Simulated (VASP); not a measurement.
# ZnSe (R3m) in VASP: a series of runs

The runs below take ZnSe through single point, with PBEsol.

All numbers are computed with VASP 6.6.1; they aren't measurements. Logs are shortened: lines on timing, memory, paths and dates and some standing lists are left out, and cuts for length are marked.

## (1) The cell of the first run

The structure is trigonal, space group R3m (No. 160). The conventional cell has a = 4.023 Å, b = 4.023 Å, c = 9.696 Å, α = 90.00°, β = 90.00°, γ = 120.00°. Within 3.2 Å of Zn (site symmetry 3m) lie 4 Se at 2.44 to 2.45 Å. Within 3.2 Å of Se (site symmetry 3m) lie 4 Zn at 2.44 to 2.45 Å.

## (2) Single point, PBEsol

Contents of INCAR:

```
SYSTEM = ZnSe
  ALGO = Normal
  EDIFF = 1E-6
  ENCUT = 500
  GGA = PS
  GGA_COMPAT = .False.
  ISIF = 2
  ISMEAR = 0
  LASPH = .True.
  LCHARG = .False.
  LREAL = .False.
  LWAVE = .False.
  NBANDS = 16
  NELM = 120
  PREC = Accurate
  SIGMA = 0.01
```

Contents of KPOINTS:

```
k-points
0
Gamma
  6 6 6
  0 0 0
```

Contents of POSCAR:

```
ZnSe
1.0
   -0.0304998138      2.8143693748      2.8143693748
    2.8143693748     -0.0304998138      2.8143693748
    2.8143693748      2.8143693748     -0.0304998138
Zn Se
1 1
Direct
   -0.0009053424     -0.0009053424     -0.0009053424
    0.2509053424      0.2509053424      0.2509053424
```

Potentials or basis: VASP PAW PBE potentials, release 64 (Zn, Se).

Launch:

```
> cat potpaw_PBE.64/Zn/POTCAR potpaw_PBE.64/Se/POTCAR > POTCAR
> mpirun -np 1 vasp_std > vasp.out
```

OUTCAR:

```text
SYSTEM = ZnSe
   EDIFF = 1E-6
   ENCUT = 500
   GGA = PS
   ISIF = 2
   ISMEAR = 0
   LASPH = .True.
   LREAL = .False.
   NELM = 120
   PREC = Accurate

 ion  position               nearest neighbor table
   1  0.999  0.999  0.999-   2 2.44   2 2.45   2 2.45   2 2.45
   2  0.251  0.251  0.251-   1 2.44   1 2.45   1 2.45   1 2.45

  LATTYP: Found a trigonal (rhomboedric) cell.
 ALAT       =     3.9802361983
 COS(alpha) =     0.4891341018

  Lattice vectors:

 A1 = (  -0.0304998138,   2.8143693748,   2.8143693748)
 A2 = (   2.8143693748,  -0.0304998138,   2.8143693748)
 A3 = (   2.8143693748,   2.8143693748,  -0.0304998138)

Analysis of symmetry for initial positions (statically):
=====================================================================
 Subroutine PRICEL returns:
 Original cell was already a primitive cell.

 Routine SETGRP: Setting up the symmetry group for a
 trigonal (rhombohedral) supercell.

 Subroutine GETGRP returns: Found  6 space group operations
 (whereof  6 operations were pure point group operations)
 out of a pool of 12 trial point group operations.

The static configuration has the point symmetry C_3v.

Analysis of symmetry for dynamics (positions and initial velocities):
=====================================================================
 Subroutine PRICEL returns:
 Original cell was already a primitive cell.

 Routine SETGRP: Setting up the symmetry group for a
 trigonal (rhombohedral) supercell.

 Subroutine GETGRP returns: Found  6 space group operations
 (whereof  6 operations were pure point group operations)
 out of a pool of 12 trial point group operations.

The dynamic configuration has the point symmetry C_3v.

 Subroutine INISYM returns: Found  6 space group operations
 (whereof  6 operations are pure point group operations),
 and found     1 'primitive' translations

----------------------------------------------------------------------------------------

                                     Primitive cell

  volume of cell :      45.3081

  direct lattice vectors                    reciprocal lattice vectors
    -0.030499814  2.814369375  2.814369375    -0.174797473  0.176712538  0.176712538
     2.814369375 -0.030499814  2.814369375     0.176712538 -0.174797473  0.176712538
     2.814369375  2.814369375 -0.030499814     0.176712538  0.176712538 -0.174797473

  length of vectors
     3.980236198  3.980236198  3.980236198     0.304973439  0.304973439  0.304973439

  position of ions in fractional coordinates (direct lattice)
     0.999094658  0.999094658  0.999094658
     0.250905342  0.250905342  0.250905342

  ion indices of the primitive-cell ions
   primitive index   ion index
                 1           1
                 2           2

----------------------------------------------------------------------------------------

 KPOINTS: k-points

Automatic generation of k-mesh.
 Grid dimensions read from file:
 generate k-points for:    6    6    6

 Generating k-lattice:

  Cartesian coordinates                     Fractional coordinates (reciprocal lattice)
    -0.029132912  0.029452090  0.029452090     0.166666667 -0.000000000 -0.000000000
     0.029452090 -0.029132912  0.029452090    -0.000000000  0.166666667 -0.000000000
     0.029452090  0.029452090 -0.029132912    -0.000000000 -0.000000000  0.166666667

  Length of vectors
     0.050828907  0.050828907  0.050828907

  Shift w.r.t. Gamma in fractional coordinates (k-lattice)
     0.000000000  0.000000000  0.000000000

 Subroutine IBZKPT returns following result:
 ===========================================

 Found     32 irreducible k-points:

 Following reciprocal coordinates:
            Coordinates               Weight
  0.000000  0.000000  0.000000      1.000000
  0.166667  0.000000  0.000000      6.000000
  0.333333  0.000000 -0.000000      6.000000
  0.500000  0.000000  0.000000      3.000000
  0.166667  0.166667  0.000000      6.000000
  0.333333  0.166667  0.000000     12.000000
[... 16 lines left out ...]
  0.500000  0.500000  0.166667      6.000000
 -0.333333  0.500000  0.166667     12.000000
 [... further k-points ...]
   k-points           NKPTS =     32   k-points in BZ     NKDIM =     32   number of bands    NBANDS=     16
   number of dos      NEDOS =    301   number of ions     NIONS =      2
   total plane-waves  NPLWV =  27000
   dimension x,y,z NGX =    30 NGY =   30 NGZ =   30
   dimension x,y,z NGXF=    60 NGYF=   60 NGZF=   60
   ions per type =               1   1
   NGX,Y,Z   is equivalent  to a cutoff of  12.53, 12.53, 12.53 a.u.
   NGXF,Y,Z  is equivalent  to a cutoff of  25.06, 25.06, 25.06 a.u.
 SYSTEM =  ZnSe
   PREC   = accura    normal or accurate (medium, high low for compatibility)
   ISTART =      0    job   : 0-new  1-cont  2-samecut
   ICHARG =      2    charge: 1-file 2-atom 10-const
   ISPIN  =      1    spin polarized calculation?
   LNONCOLLINEAR =      F non collinear calculations
   LSORBIT =      F    spin-orbit coupling
   LASPH  =      T    aspherical Exc in radial PAW
   ENCUT  =  500.0 eV  36.75 Ry    6.06 a.u.   7.26  7.26  7.26*2*pi/ulx,y,z
   NELM   =    120;   NELMIN=  2; NELMDL= -5     # of ELM steps
   EDIFF  = 0.1E-05   stopping-criterion for ELM
   LREAL  =      F    real-space projection
[... 7 lines left out ...]
   TEBEG  =    0.0;   TEEND  =   0.0 temperature during run
   PSTRESS=    0.0 pullay stress
   NELECT =      18.0000    total number of electrons
   NUPDOWN=      -1.0000    fix difference up-down
   EMIN   =  10.00;   EMAX   =-10.00  energy-range for DOS
   EFERMI =   0.00;   METHOD = LEGACY
   ISMEAR =     0;   SIGMA  =   0.01  broadening in eV -4-tet -1-fermi 0-gaus
   EFERMI_NEDOS =   21; number of points for ismear=-14 and -15
   IALGO  =     38    algorithm
   IMIX   =      4    mixing-type and parameters
     AMIX     =   0.40;   BMIX     =  1.00
     AMIX_MAG =   1.60;   BMIX_MAG =  1.00
  volume/ion in A,a.u.               =      22.65       152.88
  Fermi-wavevector in a.u.,A,eV,Ry     =   1.203484  2.274255 19.706321  1.448374
  Thomas-Fermi vector in A             =   2.339236
   LORBIT       =      0    0 simple, 1 ext, 2 COOP (PROOUT), +10 PAW based schemes
   GGA     = PS    functional components
   LHFCALC =     F    Hartree Fock is set to
   AEXX    =    0.0000 exact exchange contribution
   IVDW    =     0    specifies the selected vdW correction
   LEPSILON=     F    determine dielectric tensor
   LRPA    =     F    only Hartree local field effects (RPA)
 non-spin polarized calculation
 Gauss-broadening in eV      SIGMA  =   0.01
  energy-cutoff  :      500.00
  volume of cell :       45.31
 maximum number of plane-waves:      1175
 NGX is ok and might be reduce to    30
   NGX = 15   NGY = 15   NGZ = 15

 number of electron      18.0000010 magnetization

 Free energy of the ion-electron system (eV)
  ---------------------------------------------------
  ext. energy  EPLUGINS =         0.00000000
  ---------------------------------------------------
  free energy    TOTEN  =        -6.76473484 eV

  energy without entropy =       -6.76473484  energy(sigma->0) =       -6.76473484

 E-fermi :   1.6708     XC(G=0):  -9.5456

 val. band max:        1.5896916533   @ k =   0.0000   0.0000   0.0000
 cond. band min:       2.7140650053   @ k =   0.0000   0.0000   0.0000
 fundamental gap:      1.1243733520
 Fermi energy:         1.6708153368

 k-point     1 :       0.0000    0.0000    0.0000
  band No.  band energies     occupation
      1     -11.7835      2.00000
      2      -5.0475      2.00000
      3      -5.0475      2.00000
      4      -5.0407      2.00000
      5      -4.6702      2.00000
      6      -4.6702      2.00000
[... 8 lines left out ...]
     15      12.9672      0.00000
     16      12.9672      0.00000

 k-point     2 :       0.1667    0.0000    0.0000
  band No.  band energies     occupation
      1     -11.6077      2.00000
      2      -5.0332      2.00000
      3      -5.0200      2.00000
      4      -5.0148      2.00000
      5      -4.6726      2.00000
      6      -4.6714      2.00000
[... 8 lines left out ...]
     15      11.9843      0.00000
     16      12.3936      0.00000

 k-point     3 :       0.3333    0.0000   -0.0000
  band No.  band energies     occupation
      1     -11.2125      2.00000
      2      -4.9733      2.00000
      3      -4.9724      2.00000
      4      -4.8829      2.00000
      5      -4.6658      2.00000
      6      -4.6619      2.00000
[... 8 lines left out ...]
     15      12.4017      0.00000
     16      12.6471      0.00000

 k-point     4 :       0.5000    0.0000    0.0000
  band No.  band energies     occupation
      1     -10.9864      2.00000
      2      -4.9565      2.00000
      3      -4.9560      2.00000
      4      -4.6546      2.00000
      5      -4.6501      2.00000
      6      -4.5144      2.00000
[... 8 lines left out ...]
     15      14.4111      0.00000
     16      14.6913      0.00000
[... 324 lines left out ...]
 k-point    22 :      -0.1667    0.3333    0.1667
  band No.  band energies     occupation
      1     -10.9357      2.00000
      2      -4.9573      2.00000
      3      -4.9036      2.00000
      4      -4.8051      2.00000
      5      -4.6538      2.00000
      6      -4.6092      2.00000
[... 8 lines left out ...]
     15      14.2583      0.00000
     16      15.6966      0.00000

 k-point    23 :       0.5000    0.5000    0.1667
  band No.  band energies     occupation
      1     -10.7717      2.00000
      2      -4.9869      2.00000
      3      -4.8296      2.00000
      4      -4.7993      2.00000
      5      -4.6333      2.00000
      6      -4.5126      2.00000
[... 8 lines left out ...]
     15      15.0904      0.00000
     16      15.8791      0.00000

 k-point    24 :      -0.3333    0.5000    0.1667
  band No.  band energies     occupation
      1     -10.6997      2.00000
      2      -4.9528      2.00000
      3      -4.8259      2.00000
      4      -4.7531      2.00000
      5      -4.6559      2.00000
      6      -4.3958      2.00000
[... 8 lines left out ...]
     15      15.2453      0.00000
     16      15.6155      0.00000

 [... further k-points ...]

------------------------ aborting loop because EDIFF is reached ----------------------------------------

  FORCE on cell =-STRESS in cart. coord.  units (eV):
  Direction    XX          YY          ZZ          XY          YZ          ZX
  --------------------------------------------------------------------------------------
  -------------------------------------------------------------------------------------
  Total       -0.1664656     -0.1664656     -0.1664656      0.1206829      0.1206829      0.1206829
  in kB       -5.8865275     -5.8865275     -5.8865275      4.2675667      4.2675667      4.2675667
  external PRESSURE =      -5.8865275 kB  Pullay stress =       0.0000000 kB

 VOLUME and BASIS-vectors are now :
 -----------------------------------------------------------------------------
  energy-cutoff  :      500.00
  volume of cell :       45.31
      direct lattice vectors                 reciprocal lattice vectors
    -0.030499814  2.814369375  2.814369375    -0.174797473  0.176712538  0.176712538
     2.814369375 -0.030499814  2.814369375     0.176712538 -0.174797473  0.176712538
     2.814369375  2.814369375 -0.030499814     0.176712538  0.176712538 -0.174797473

 POSITION                                       TOTAL-FORCE (eV/Angst)
 -----------------------------------------------------------------------------------
      5.59317      5.59317      5.59317        -0.002456     -0.002456     -0.002456
      1.40463      1.40463      1.40463         0.002456      0.002456      0.002456
 -----------------------------------------------------------------------------------
    total drift:                               -0.000088     -0.000088     -0.000087

  FREE ENERGIE OF THE ION-ELECTRON SYSTEM (eV)
  ---------------------------------------------------
  free  energy   TOTEN  =        -6.7647348371 eV

  energy  without entropy=       -6.7647348371  energy(sigma->0) =       -6.76473484
```

Wall time 28 s (1 thread of Intel Xeon Platinum 8488C (Sapphire Rapids), shared host); peak memory 0.17 GiB.

Results:

- Free energy: -6.7647 eV
- Pressure: -0.6 GPa
- Largest force: 0.004 eV/Å
- Band gap on the k mesh: 1.12 eV

Forces on the atoms (eV/Å):
```
Zn  -0.002 -0.002 -0.002
Se   0.002  0.002  0.002
```

Caveat: the PAW data sets were made with another functional, which shifts forces and pressure a little.

## (3) Single point, PBEsol

Contents of INCAR:

```
  PREC = Accurate
  ENCUT = 500
  EDIFF = 1E-6
  ISMEAR = 0
  SIGMA = 0.01
  LREAL = F
  LASPH = T
  NELM = 120
  ALGO = Normal
  ISIF = 2
  LWAVE = F
  LCHARG = F
  GGA = PS
  NBANDS = 16
  GGA_COMPAT = F
```

Contents of KPOINTS:

```
regular mesh
0
Gamma
  6 6 6
```

POSCAR is that of step 2.

Potentials or basis: VASP PAW PBE potentials, release 64 (Zn, Se).

Launch:

```
> cat potpaw_PBE.64/Zn/POTCAR potpaw_PBE.64/Se/POTCAR > POTCAR
> mpirun -np 1 vasp_std > vasp.out
```

Wall time 23 s (1 thread of Intel Xeon Platinum 8488C (Sapphire Rapids), shared host); peak memory 0.17 GiB.

Results (log left out):

```yaml
Free_energy: -6.7647 eV
Pressure: -0.6 GPa
Largest_force: 0.004 eV/Å
Band_gap_on_the_k_mesh: 1.12 eV
```

Forces in eV/Å, atoms in the order of the input:
```
Zn  -0.002 -0.002 -0.002
Se   0.002  0.002  0.002
```

Stress tensor (GPa, compression positive):
```
-0.59  0.43  0.43
 0.43 -0.59  0.43
 0.43  0.43 -0.59
```

Levels at points of the mesh, in eV from the valence-band top:
| k point | band 7 | band 8 | band 9 | band 10 | band 11 | band 12 |
| --- | --- | --- | --- | --- | --- | --- |
| (0.00, 0.00, 0.00) | -0.09 | -0.09 | 0.00 | 1.12 | 5.60 | 5.60 |
| (0.50, 0.00, 0.00) | -5.38 | -0.95 | -0.89 | 2.43 | 6.24 | 6.30 |
| (0.50, 0.50, 0.00) | -4.87 | -2.34 | -2.23 | 2.75 | 3.32 | 10.54 |
| (0.50, 0.50, 0.50) | -5.34 | -1.00 | -1.00 | 2.27 | 6.15 | 6.15 |

Caveat: the PAW data sets were made with another functional, which shifts forces and pressure a little.
